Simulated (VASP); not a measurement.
A run of VASP 6.6.1 is set up as follows.

Contents of INCAR:

```
ALGO = Normal ; DIPOL = 0.5 0.5 0.637
EDIFF = 1E-6 ; ENCUT = 400
GGA = PS ; GGA_COMPAT = False
IDIPOL = 3 ; ISIF = 2
ISMEAR = 0 ; IVDW = 13
LASPH = True ; LCHARG = False
LDIPOL = True ; LREAL = False
LWAVE = False ; NBANDS = 20
NELM = 120 ; NELMDL = -8
PREC = Accurate ; SIGMA = 0.04
```

KPOINTS

```
k-points
0
Gamma
  12 12 1
```

The input POSCAR:

```
WSeS
1.0
    3.1874516748      0.0000000000      0.0000000000
   -1.5937258374      2.7604141237      0.0000000000
    0.0000000000      0.0000000000     24.6000000000
S W Se
1 1 1
Direct
    0.6666666667      0.3333333333      0.5725634695
    0.3333333333      0.6666666667      0.6350450753
    0.6666666667      0.3333333333      0.7046209351
```

Potentials or basis: VASP PAW PBE potentials, release 64 (S, W_sv, Se).

Run with:

```sh
$ cat potpaw_PBE.64/S/POTCAR potpaw_PBE.64/W_sv/POTCAR potpaw_PBE.64/Se/POTCAR > POTCAR
$ mpirun -np 1 vasp_std > vasp.out
```

Q: Predict the band gap on the k mesh.

A: 1.80 eV (least direct gap 1.91 eV).

Q: What does it give for the dispersion energy per atom?

A: -0.185 eV.

Q: Predict the largest force.

A: 0.061 eV/Å.

Forces in eV/Å, atoms in the order of the input:
```
S    0.000  0.000 -0.047
W    0.000  0.000 -0.014
Se   0.000  0.000  0.061
```

Caveat: the PAW data sets were made with another functional, which shifts forces and pressure a little; spin-orbit coupling is left out, which moves the levels of the heavy elements.

Cost: the PBEsol+D4 single point behind this (3 atoms in its input) took 75 s of wall time on one MPI rank of Intel Xeon 6975P-C (Granite Rapids). The host was shared, so the time is rough.
